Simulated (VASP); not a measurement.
## C: single point with LDA

System: C, a slab with vacuum.

```
CELL_PARAMETERS angstrom
2.57700 0.00000 0.00000
-1.28850 2.23175 0.00000
0.00000 0.00000 28.00000
ATOMIC_POSITIONS crystal
C 0.33333 0.66667 0.50255
C 0.66667 0.33333 0.49745
```

- Program: VASP 6.6.1
- Task: single point
- Functional: LDA
- Potentials or basis: VASP PAW LDA potentials, release 64 (C)
- Cutoff: 520 eV
- k mesh: 21 × 21 × 1
- Occupations: gaussian, width 0.1 eV
- Spin: no spin polarisation

```yaml
Largest_force: 2.486 eV/Å
Band_gap_on_the_k_mesh: zero (filled and empty bands touch)
```

Forces in eV/Å, atoms in the order of the input:
```
C    0.000  0.000 -2.486
C    0.000  0.000  2.486
```

Levels at points of the mesh, in eV from the Fermi level:
| k point | band 1 | band 2 | band 3 | band 4 | band 5 | band 6 | band 7 | band 8 |
| --- | --- | --- | --- | --- | --- | --- | --- | --- |
| (0.00, 0.00, 0.00) | -18.18 | -6.71 | -2.86 | -2.86 | 3.70 | 4.74 | 4.96 | 5.34 |

It used 110 s of CPU time on 1 thread of Intel Xeon 8481C (shared host).
